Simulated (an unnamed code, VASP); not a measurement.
**InTe4 in VASP and in the unnamed code**

```xyz
5
Lattice="5.8382 0.0000 0.0000 -2.9191 5.0561 0.0000 0.0000 0.0000 5.3460" Properties=species:S:1:pos:R:3 pbc="T T T"
In    0.0000    0.0000    2.6730
Te    2.9191    0.0000    0.0000
Te   -1.4596    2.5280    0.0000
Te    1.4596    2.5280    0.0000
Te    0.0000    0.0000    0.0000
```

Alike in both runs: task relaxation of cell and atoms; functional PBE; k mesh 3 × 3 × 4; occupations gaussian, width 0.1 eV; no spin polarisation.

```csv
,VASP,unnamed code
version,VASP 6.6.1,unnamed code
potentials or method,"VASP PAW PBE potentials, release 64 (In_d, Te), cutoff 600 eV","scalar-relativistic, plane waves, PAW"
valence electrons in the cell,37,77
```

|  | VASP | unnamed code | unnamed code less VASP |
| --- | --- | --- | --- |
| gap on the k mesh at the Fermi level, each at its own relaxed structure (eV) | none | none | - |
| relaxed volume (Å³/atom) | 42.75 | 42.54 | -0.208 |
| relaxed length of the cell vector where the two differ most in proportion (Å) | 5.971 | 5.946 | -0.0251 |

A gap of «none» marks a metal or a gap that the smearing closes. VASP's potentials hold 37 valence electrons a cell and the unnamed code's 77, so a difference there can come from the potentials and not from the codes.

The k mesh is coarse, so the values compare programs but aren't converged. Neither program's run includes spin-orbit coupling. Noted on VASP's run: the volume moved by over 15 %.

Time and hardware:

|  | VASP | unnamed code |
| --- | --- | --- |
| wall time | not given | 14 s |
| run on | 1 core | 1 thread |
| processor | Intel Xeon 8259CL | Intel Xeon 6975P-C (Granite Rapids) |
| launch command | `mpirun -np 1 vasp_std > vasp.out` | `dft run input.yaml --threads 1 --pin off --max-ram 2560MiB --backend cpu --events-out ev --progress --plain --runs-dir out` |

Each time is that of a single run on a host shared with other jobs, which can slow it. The unnamed code's time covers its whole relaxation, of 6 steps. The unnamed code was a development build.
